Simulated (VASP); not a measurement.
AlNi3, 4 atoms in the cell. It takes space group R-3m (No. 166, trigonal). The conventional cell has a = 3.876 Å, b = 3.876 Å, c = 10.590 Å, α = 90.00°, β = 90.00°, γ = 120.00°. Al (site symmetry -3m) has 14 Ni at 2.41 to 2.85 Å within 3.2 Å. Within 3.2 Å of Ni (site symmetry 3m) lie 4 Al at 2.41 to 2.65 Å and 10 Ni at 2.41 to 2.85 Å. Within 3.2 Å of Ni (site symmetry -3m) lie 8 Ni at 2.41 to 2.65 Å and 6 Al at 2.85 Å. 

```yaml
Program: VASP 6.6.1
Task: single point
Functional: PBEsol
Potentials_or_basis: VASP PAW PBE potentials, release 64 (Al, Ni)
Cutoff: 520 eV
k_mesh: 14 × 14 × 14
Occupations: gaussian, width 0.15 eV
Spin: no spin polarisation
Dipole_correction: no
Further_INCAR_settings: ALGO = Fast; EDIFF = 1e-06; NBANDS = 24
```

Potentials or basis: VASP PAW PBE potentials, release 64 (Al, Ni).

Run with:

```console
$ cat potpaw_PBE.64/Al/POTCAR potpaw_PBE.64/Ni/POTCAR > POTCAR
$ mpirun -np 1 vasp_std > vasp.out
```

Hardware: 1 thread of Oxide Virtual Turin-like Processor, with other jobs on the host.

Task: How long does it take, and how much memory?

Result: It took 4.1 min on 1 thread of Oxide Virtual Turin-like Processor (shared host), peak memory 0.35 GiB. Counts: scf iterations 17, k points 288.
